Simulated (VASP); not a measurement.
Input of a VASP 6.6.1 run:

The input POSCAR:

```
ZnCu2SnS4
1.0
   -2.7600744841      2.7600744841      5.5174208131
    2.7600744841     -2.7600744841      5.5174208131
    2.7600744841      2.7600744841     -5.5174208131
Cu Zn Sn S
2 1 1 4
Direct
    0.0000000000      0.0000000000      0.0000000000
    0.7500000000      0.2500000000      0.5000000000
    0.2500000000      0.7500000000      0.5000000000
    0.5000000000      0.5000000000      0.0000000000
    0.1065752453      0.6286969754      0.9935355563
    0.3713030246      0.3648385809      0.4778782699
    0.6351614191      0.1130396890      0.0064644437
    0.8869603110      0.8934247547      0.5221217301
```

Contents of INCAR.step1:

```
ALGO     = Normal         # electronic algorithm
EDIFF    = 1E-4           # SCF threshold, eV
ENCUT    = 520            # plane-wave cutoff, eV
GGA      = PE             # functional
ISMEAR   = 0              # smearing method
LASPH    = True           # aspherical terms in the spheres
LCHARG   = False          # write CHGCAR
LREAL    = False          # projectors in reciprocal space
LWAVE    = True           # write WAVECAR
NBANDS   = 46             # bands
NELM     = 100            # most SCF steps
PREC     = Accurate       # precision mode
SIGMA    = 0.01           # smearing width, eV
```

File INCAR.step2:

```
ALGO     = Normal         # electronic algorithm
EDIFF    = 1E-7           # SCF threshold, eV
ENCUT    = 520            # plane-wave cutoff, eV
ISIF     = 2              # what is computed and relaxed
ISMEAR   = 0              # smearing method
ISTART   = 1            
LASPH    = True           # aspherical terms in the spheres
LCHARG   = False          # write CHGCAR
LMIXTAU  = True         
LREAL    = False          # projectors in reciprocal space
LWAVE    = False          # write WAVECAR
METAGGA  = R2SCAN         # meta-GGA
NBANDS   = 46             # bands
NELM     = 100            # most SCF steps
PREC     = Accurate       # precision mode
SIGMA    = 0.01           # smearing width, eV
```

The input KPOINTS:

```
k-points
0
Gamma
  6 6 6
```

Potentials or basis: VASP PAW PBE potentials, release 64 (Cu, Zn, Sn_d, S).

The run is started by

```console
$ cat potpaw_PBE.64/Cu/POTCAR potpaw_PBE.64/Zn/POTCAR potpaw_PBE.64/Sn_d/POTCAR potpaw_PBE.64/S/POTCAR > POTCAR
$ cp INCAR.step1 INCAR
$ mpirun -np 1 vasp_std > vasp.out
$ cp INCAR.step2 INCAR
$ mpirun -np 1 vasp_std > vasp.out
```

Predict the pressure.

-4.1 GPa.

Predict the band gap on the k mesh.

0.27 eV.

Predict the largest force.

0.154 eV/Å.

Forces on the atoms (eV/Å):
```
Cu   0.000  0.000  0.000
Cu   0.000  0.000  0.000
Zn   0.000  0.000  0.000
Sn   0.000  0.000  0.000
S   -0.078  0.111  0.074
S    0.111  0.078 -0.074
S    0.078 -0.111  0.074
S   -0.111 -0.078 -0.074
```

Caveat: the cell stands under tension; semilocal functionals underestimate gaps, and a narrow one can read as zero; the PAW data sets were made with another functional, which shifts forces and pressure a little; spin-orbit coupling is left out, which moves the levels of the heavy elements. A k mesh can miss the band edges.

Cost: the r2SCAN single point behind this (8 atoms in its input) took 30 min (wall time) on one MPI rank of Intel Xeon Platinum 8488C (Sapphire Rapids). The host was shared with other jobs, which can slow a run.
